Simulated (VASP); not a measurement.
# SnCl4 in VASP: further runs

The runs below take SnCl4 through single point, with revPBE+D3(BJ), HSE06+D3(BJ).

All numbers are computed with VASP 6.6.1; they aren't measurements. Logs are shortened: lines on timing, memory, paths and dates and some standing lists are left out, and cuts for length are marked.

## (1) The cell of the first run

The cell holds a molecule in a box, 5 atoms: a = 14.208 Å, b = 14.708 Å, c = 15.208 Å, α = 90.00°, β = 90.00°, γ = 90.00°.

## (2) Single point, revPBE+D3(BJ)

File INCAR:

```
PREC     = Accurate       # precision mode
ENCUT    = 400            # plane-wave cutoff, eV
EDIFF    = 1E-6           # SCF threshold, eV
ISMEAR   = 0              # smearing method
SIGMA    = 0.005          # smearing width, eV
LREAL    = False          # projectors in reciprocal space
LASPH    = True           # aspherical terms in the spheres
NELM     = 120            # most SCF steps
ALGO     = Normal         # electronic algorithm
ISIF     = 2              # what is computed and relaxed
LWAVE    = False          # write WAVECAR
LCHARG   = False          # write CHGCAR
GGA      = RE             # functional
IVDW     = 12             # dispersion correction
NBANDS   = 29             # bands
GGA_COMPAT= False        
NELMDL   = -8
```

File KPOINTS:

```
regular mesh
0
Gamma
  1 1 1
```

File POSCAR:

```
SnCl4
1.0
   14.2077045379      0.0000000000      0.0000000000
    0.0000000000     14.7077045379      0.0000000000
    0.0000000000      0.0000000000     15.2077045379
Sn Cl
1 4
Direct
    0.5026476200      0.5043313100      0.5007807700
    0.5365364300      0.3680992900      0.5703401400
    0.6233992800      0.6069653600      0.5257375400
    0.3631054700      0.5627591200      0.5556906300
    0.4872478500      0.4797016600      0.3509946100
```

Potentials or basis: VASP PAW PBE potentials, release 64 (Sn_d, Cl).

On the command line:

```bash
> cat potpaw_PBE.64/Sn_d/POTCAR potpaw_PBE.64/Cl/POTCAR > POTCAR
> mpirun -np 1 vasp_gam > vasp.out
```

OUTCAR:

```text
PREC = Accurate
   ENCUT = 400
   EDIFF = 1E-6
   ISMEAR = 0
   LREAL = False
   LASPH = True
   NELM = 120
   ISIF = 2
   GGA = RE
   IVDW = 12
   NELMDL = -8
 IVDW          = 12

 ion  position               nearest neighbor table
   1  0.503  0.504  0.501-   2 2.32   3 2.32   4 2.32   5 2.32
   2  0.537  0.368  0.570-   1 2.32
   3  0.623  0.607  0.526-   1 2.32
   4  0.363  0.563  0.556-   1 2.32
   5  0.487  0.480  0.351-   1 2.32

  LATTYP: Found a simple orthorhombic cell.
 ALAT       =    14.2077045379
 B/A-ratio  =     1.0351921733
 C/A-ratio  =     1.0703843466

  Lattice vectors:

 A1 = (  14.2077045379,   0.0000000000,   0.0000000000)
 A2 = (   0.0000000000,  14.7077045379,   0.0000000000)
 A3 = (   0.0000000000,   0.0000000000,  15.2077045379)

Analysis of symmetry for initial positions (statically):
=====================================================================
 Subroutine PRICEL returns:
 Original cell was already a primitive cell.

 Routine SETGRP: Setting up the symmetry group for a
 simple orthorhombic supercell.

 Subroutine GETGRP returns: Found  1 space group operations
 (whereof  1 operations were pure point group operations)
 out of a pool of  8 trial point group operations.

The static configuration has the point symmetry C_1 .

Analysis of symmetry for dynamics (positions and initial velocities):
=====================================================================
 Subroutine PRICEL returns:
 Original cell was already a primitive cell.

 Routine SETGRP: Setting up the symmetry group for a
 simple orthorhombic supercell.

 Subroutine GETGRP returns: Found  1 space group operations
 (whereof  1 operations were pure point group operations)
 out of a pool of  8 trial point group operations.

The dynamic configuration has the point symmetry C_1 .

 Subroutine INISYM returns: Found  1 space group operations
 (whereof  1 operations are pure point group operations),
 and found     1 'primitive' translations

----------------------------------------------------------------------------------------

                                     Primitive cell
[... 68 lines left out ...]
   LNONCOLLINEAR =      F non collinear calculations
   LSORBIT =      F    spin-orbit coupling
   LASPH  =      T    aspherical Exc in radial PAW
   ENCUT  =  400.0 eV  29.40 Ry    5.42 a.u.  23.17 23.98 24.80*2*pi/ulx,y,z
   NELM   =    120;   NELMIN=  2; NELMDL= -8     # of ELM steps
   EDIFF  = 0.1E-05   stopping-criterion for ELM
   LREAL  =      F    real-space projection
   EDIFFG = 0.1E-04   stopping-criterion for IOM
   NSW    =      0    number of steps for IOM
   IBRION =     -1    ionic relax: 0-MD 1-quasi-New 2-CG
   NFREE  =      0    steps in history (QN), initial steepest desc. (CG)
   ISIF   =      2    stress and relaxation
   ISYM   =      2    0-nonsym 1-usesym 2-fastsym
   POTIM  = 0.5000    time-step for ionic-motion
   TEBEG  =    0.0;   TEEND  =   0.0 temperature during run
   PSTRESS=    0.0 pullay stress
   NELECT =      42.0000    total number of electrons
   NUPDOWN=      -1.0000    fix difference up-down
   EMIN   =  10.00;   EMAX   =-10.00  energy-range for DOS
   EFERMI =   0.00;   METHOD = LEGACY
   ISMEAR =     0;   SIGMA  =   0.01  broadening in eV -4-tet -1-fermi 0-gaus
   EFERMI_NEDOS =   21; number of points for ismear=-14 and -15
   IALGO  =     38    algorithm
   IMIX   =      4    mixing-type and parameters
     AMIX     =   0.40;   BMIX     =  1.00
     AMIX_MAG =   1.60;   BMIX_MAG =  1.00
  volume/ion in A,a.u.               =     635.57      4289.03
  Fermi-wavevector in a.u.,A,eV,Ry     =   0.387062  0.731441  2.038383  0.149817
  Thomas-Fermi vector in A             =   1.326613
   LORBIT       =      0    0 simple, 1 ext, 2 COOP (PROOUT), +10 PAW based schemes
   GGA     = RE    functional components
   LHFCALC =     F    Hartree Fock is set to
   AEXX    =    0.0000 exact exchange contribution
   IVDW    =    12    specifies the selected vdW correction
   LEPSILON=     F    determine dielectric tensor
   LRPA    =     F    only Hartree local field effects (RPA)
 non-spin polarized calculation
 Gauss-broadening in eV      SIGMA  =   0.01
  energy-cutoff  :      400.00
  volume of cell :     3177.84
 maximum number of plane-waves:     28853
 NGX is ok and might be reduce to    96

 number of electron      42.0000012 magnetization

 Free energy of the ion-electron system (eV)
  ---------------------------------------------------
  ext. energy  EPLUGINS =         0.00000000
  ---------------------------------------------------
  free energy    TOTEN  =       -15.21203181 eV

  energy without entropy =      -15.21203181  energy(sigma->0) =      -15.21203181

 E-fermi :  -7.8764     XC(G=0):  -0.7083

 val. band max:       -7.9254998291   @ k =   0.0000   0.0000   0.0000
 cond. band min:      -3.8926690526   @ k =   0.0000   0.0000   0.0000
 fundamental gap:      4.0328307766
 Fermi energy:        -7.8763620691

 k-point     1 :       0.0000    0.0000    0.0000
  band No.  band energies     occupation
      1     -27.9389      2.00000
      2     -27.9387      2.00000
      3     -27.9386      2.00000
      4     -27.7869      2.00000
      5     -27.7869      2.00000
      6     -21.1505      2.00000
[... 21 lines left out ...]
     28       0.5512      0.00000
     29       0.5793      0.00000

------------------------ aborting loop because EDIFF is reached ----------------------------------------

 Edisp (eV)   -0.45396

 E8    (eV) :    -0.3196

  FORCE on cell =-STRESS in cart. coord.  units (eV):
  Direction    XX          YY          ZZ          XY          YZ          ZX
  --------------------------------------------------------------------------------------
  -------------------------------------------------------------------------------------
  Total       0.14347     0.13986     0.13946    -0.00073     0.00081    -0.00257
  in kB       0.07233     0.07051     0.07031    -0.00037     0.00041    -0.00129
  external pressure =        0.07 kB  Pullay stress =        0.00 kB

 VOLUME and BASIS-vectors are now :
 -----------------------------------------------------------------------------
  energy-cutoff  :      400.00
  volume of cell :     3177.84
      direct lattice vectors                 reciprocal lattice vectors
    14.207704538  0.000000000  0.000000000     0.070384347  0.000000000  0.000000000
     0.000000000 14.707704538  0.000000000     0.000000000  0.067991575  0.000000000
     0.000000000  0.000000000 15.207704538     0.000000000  0.000000000  0.065756143

 POSITION                                       TOTAL-FORCE (eV/Angst)
 -----------------------------------------------------------------------------------
      7.14147      7.41756      7.61573        -0.005256      0.004194     -0.011042
      7.62295      5.41390      8.67356         0.015762     -0.061986      0.034176
      8.85707      8.92707      7.99526         0.054235      0.044310      0.013699
      5.15890      8.27689      8.45078        -0.060132      0.025397      0.028872
      6.92267      7.05531      5.33782        -0.004609     -0.011915     -0.065706
 -----------------------------------------------------------------------------------
    total drift:                                0.001117      0.001766     -0.000574

  FREE ENERGIE OF THE ION-ELECTRON SYSTEM (eV)
  ---------------------------------------------------
  free  energy   TOTEN  =       -15.6659961708 eV

  energy  without entropy=      -15.6659961708  energy(sigma->0) =      -15.66599617
```

OSZICAR:

```text
N       E                     dE             d eps       ncg     rms          rms(c)
DAV:   1     0.367673551861E+03    0.36767E+03   -0.10654E+04    74   0.707E+02
DAV:   2     0.126953115896E+03   -0.24072E+03   -0.22861E+03    84   0.161E+02
DAV:   3    -0.196036088115E+01   -0.12891E+03   -0.12847E+03    84   0.101E+02
[... 18 lines left out ...]
DAV:  22    -0.152120223711E+02   -0.10650E-04   -0.17306E-07    63   0.233E-03    0.314E-04
DAV:  23    -0.152120267487E+02   -0.43777E-05   -0.76447E-08    68   0.151E-03    0.414E-04
DAV:  24    -0.152120285246E+02   -0.17758E-05   -0.13439E-08    68   0.114E-03    0.160E-04
DAV:  25    -0.152120312125E+02   -0.26880E-05   -0.56905E-08    50   0.103E-03    0.331E-04
DAV:  26    -0.152120318117E+02   -0.59922E-06    0.37634E-09    68   0.776E-04
   1 F= -.15665996E+02 E0= -.15665996E+02  d E =-.320907E-44
```

stdout:

```text
POSCAR found type information on POSCAR SnCl
 POSCAR found :  2 types and       5 ions
 scaLAPACK will be used
 -----------------------------------------------------------------------------
|                                                                             |
|                                                                             |
|     You enforced a specific xc type in the INCAR file but a different       |
|     I HOPE YOU KNOW WHAT YOU ARE DOING!                                     |
|                                                                             |
 -----------------------------------------------------------------------------

 LDA part: xc-table for (Slater+PW92), standard interpolation
 POSCAR, INCAR and KPOINTS ok, starting setup
 FFT: planning ... GRIDC
 FFT: planning ... GRID_SOFT
 FFT: planning ... GRID
 WAVECAR not read
 entering main loop
```

Wall time 5.1 min (1 thread of Intel Xeon 8481C, shared host); peak memory 1.4 GiB.

Results:

```yaml
Free_energy: -15.6660 eV
Largest_force: 0.073 eV/Å
Gap_between_the_frontier_levels: 4.03 eV
Dispersion_energy_per_atom: -0.091 eV
```

Forces in eV/Å, atoms in the order of the input:
```
Sn  -0.005  0.004 -0.011
Cl   0.016 -0.062  0.034
Cl   0.054  0.044  0.014
Cl  -0.060  0.025  0.029
Cl  -0.005 -0.012 -0.066
```

Caveat: the PAW data sets were made with another functional, which shifts forces and pressure a little; spin-orbit coupling is left out, which moves the levels of the heavy elements.

## (3) Single point, HSE06+D3(BJ)

POSCAR is that of step 2.

File INCAR.step1:

```
SYSTEM = SnCl4
  PREC = Accurate
  ENCUT = 400
  EDIFF = 1E-5
  ISMEAR = 0
  SIGMA = 0.005
  LREAL = .FALSE.
  LASPH = .TRUE.
  NELM = 120
  ALGO = Normal
  ISIF = 2
  LWAVE = .TRUE.
  LCHARG = .FALSE.
  NBANDS = 29
  GGA = PE
  GGA_COMPAT = .FALSE.
  NELMDL = -8
```

File INCAR.step2:

```
SYSTEM = SnCl4
  PREC = Accurate
  ENCUT = 400
  EDIFF = 1E-6
  ISMEAR = 0
  SIGMA = 0.005
  LREAL = .FALSE.
  LASPH = .TRUE.
  NELM = 120
  ALGO = Normal
  ISIF = 2
  LWAVE = .FALSE.
  LCHARG = .FALSE.
  GGA = PE
  LHFCALC = .TRUE.
  HFSCREEN = 0.2079
  PRECFOCK = Normal
  IVDW = 12
  VDW_S6 = 1.0
  VDW_S8 = 2.31
  VDW_A1 = 0.383
  VDW_A2 = 5.685
  NBANDS = 29
  ISTART = 1
  GGA_COMPAT = .FALSE.
```

File KPOINTS:

```
regular mesh
0
G
  1 1 1
  0 0 0
```

Potentials or basis: VASP PAW PBE potentials, release 64 (Sn_d, Cl).

On the command line:

```bash
> cat potpaw_PBE.64/Sn_d/POTCAR potpaw_PBE.64/Cl/POTCAR > POTCAR
> cp INCAR.step1 INCAR
> mpirun -np 1 vasp_gam > vasp.out
> cp INCAR.step2 INCAR
> mpirun -np 1 vasp_gam > vasp.out
```

It took 15 min on 1 thread of Intel Xeon (Emerald Rapids), shared host; peak memory 1.7 GiB.

The run converged. Its results:

```
Free energy                     : -20.2592 eV
Largest force                   : 0.449 eV/Å
Gap between the frontier levels : 5.51 eV
Dispersion energy per atom      : -0.040 eV
```

Forces in eV/Å, atoms in the order of the input:
```
Sn  -0.006  0.005 -0.012
Cl  -0.092  0.385 -0.202
Cl  -0.328 -0.292 -0.071
Cl   0.382 -0.166 -0.157
Cl   0.044  0.069  0.442
```

Levels at points of the mesh, in eV from the valence-band top:
| k point | band 19 | band 20 | band 21 | band 22 | band 23 | band 24 |
| --- | --- | --- | --- | --- | --- | --- |
| (0.00, 0.00, 0.00) | 0.00 | 0.00 | 0.00 | 5.51 | 8.59 | 8.60 |

Caveat: the PAW data sets were made with another functional, which shifts forces and pressure a little; spin-orbit coupling is left out, which moves the levels of the heavy elements.
